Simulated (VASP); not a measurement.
Write the native input for VASP 6.6.1 that does the following.

```yaml
Task: single point
Functional: PBE
Potentials_or_basis: VASP PAW PBE potentials, release 64 (Mn_pv)
Cutoff: 520 eV
k_mesh: 19 × 19 × 19
Occupations: fermi-dirac, width 0.0612256 eV
Spin: no spin polarisation
Dipole_correction: no
Further_INCAR_settings: ALGO = Normal; EDIFF = 1e-06; NBANDS = 12
```

The structure of Mn lies in POSCAR:

```
Mn
1.0
   -1.4192021445      1.4192021445      1.4192021445
    1.4192021445     -1.4192021445      1.4192021445
    1.4192021445      1.4192021445     -1.4192021445
Mn
1
Direct
    0.0000000000      0.0000000000      0.0000000000
```

One way to write it, as run:

INCAR

```
PREC     = Accurate       # precision mode
ENCUT    = 520            # plane-wave cutoff, eV
EDIFF    = 1E-6           # SCF threshold, eV
ISMEAR   = -1             # smearing method
SIGMA    = 0.06122561905347299 # smearing width, eV
LREAL    = F              # projectors in reciprocal space
LASPH    = T              # aspherical terms in the spheres
NELM     = 60             # most SCF steps
ALGO     = Normal         # electronic algorithm
ISIF     = 2              # what is computed and relaxed
LWAVE    = F              # write WAVECAR
LCHARG   = T              # write CHGCAR
GGA      = PE             # functional
LELF     = T              # ELF
LVHAR    = T            
NBANDS   = 12             # bands
```

KPOINTS

```
Automatic mesh
0
Gamma
  19 19 19
```

Potentials or basis: VASP PAW PBE potentials, release 64 (Mn_pv).

Launch:

```sh
$ cat potpaw_PBE.64/Mn_pv/POTCAR > POTCAR
$ mpirun -np 1 vasp_std > vasp.out
```

Results of the run:

```json
{
 "Pressure": "-14.4 GPa"
}
```

Caveat: the run has no spin polarisation.

Wall time 14 s on 1 thread of Intel Xeon 6975P-C, with other jobs on the host, peak memory 0.14 GiB.
